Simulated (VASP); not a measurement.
Bi2S3:

```xyz
10
Lattice="7.2396 0.0000 0.0000 0.0000 7.2396 0.0000 0.0000 0.0000 4.7037" Properties=species:S:1:pos:R:3 pbc="T T T"
Bi    5.2487    1.6289    3.5278
Bi    1.6289    1.9909    1.1759
Bi    1.9909    5.6107    3.5278
Bi    5.6107    5.2487    1.1759
S     3.6198    3.6198    0.0000
S     0.0000    0.0000    0.0000
S     6.1754    2.5556    1.1759
S     2.5556    1.0642    3.5278
S     1.0642    4.6840    1.1759
S     4.6840    6.1754    3.5278
```

The cell was generated, and may not be a known phase.

```yaml
Program: VASP 6.6.1
Task: relaxation of cell and atoms
Functional: PBE
Potentials_or_basis: VASP PAW PBE potentials, release 64 (Bi_d, S)
Cutoff: 500 eV
k_mesh: 2 × 2 × 3
Occupations: gaussian, width 0.15 eV
Spin: no spin polarisation
```

At the start: pressure 11.3 GPa; volume 24.65 Å³/atom.

Task: Where does the relaxation end?

Result: Over 18 steps the energy falls by 299.6 meV/atom and the volume is 25.85 Å³/atom (+4.8 %); space group P-42_1m (No. 113, to 0.1 Å) before and after.

The path:
```tsv
step	energy change (eV)	largest force (eV/Å)	pressure (GPa)	volume (Å³)
1	0.0000	0.7165	11.26	246.53
2	-0.9345	0.6071	-4.35	313.60
3	-1.3026	0.5580	-0.35	286.92
4	-1.4453	0.5414	-0.33	286.87
5	-1.7944	0.5387	-0.31	286.39
6	-2.1383	0.6055	-0.34	283.88
7	-2.3637	0.5012	-0.31	280.41
8	-2.7245	0.5572	0.00	270.09
9	-2.7355	0.6347	0.11	267.84
10	-2.8684	0.3743	-0.06	265.09
11	-2.9205	0.1778	-0.08	262.00
12	-2.9507	0.1954	-0.04	260.99
13	-2.9653	0.2439	0.10	259.53
14	-2.9826	0.1328	-0.16	259.64
15	-2.9846	0.1112	-0.28	259.69
16	-2.9903	0.1119	0.35	257.23
17	-2.9905	0.1083	0.26	257.55
18	-2.9957	0.0795	0.03	258.47
```

Final structure:
```cif
data_structure
_symmetry_space_group_name_H-M 'P 1'
_symmetry_Int_Tables_number 1
_cell_length_a 7.8814
_cell_length_b 7.8814
_cell_length_c 4.1610
_cell_angle_alpha 90.000
_cell_angle_beta 90.000
_cell_angle_gamma 90.000
_cell_volume 258.47
loop_
_atom_site_label
_atom_site_type_symbol
_atom_site_fract_x
_atom_site_fract_y
_atom_site_fract_z
_atom_site_occupancy
Bi1 Bi 0.69886 0.19886 0.88499 1
Bi2 Bi 0.19886 0.30114 0.11501 1
Bi3 Bi 0.30114 0.80114 0.88499 1
Bi4 Bi 0.80114 0.69886 0.11501 1
S1 S 0.50000 0.50000 0.00000 1
S2 S 0.00000 0.00000 0.00000 1
S3 S 0.85404 0.35404 0.41807 1
S4 S 0.35404 0.14596 0.58193 1
S5 S 0.14596 0.64596 0.41807 1
S6 S 0.64596 0.85404 0.58193 1
```

Caveat: the k points lie up to 0.50 Å⁻¹ apart in the final cell; the relaxation stopped at a loose force limit of 0.08 eV/Å, so its end isn't a converged minimum.

Time and hardware: the PBE cell relaxation behind this (10 atoms in its input) took 32 min (wall time) on one MPI rank of virtual AMD Turin. Launch command: `mpirun -np 1 vasp_std > vasp.out`. The host was shared with other jobs.
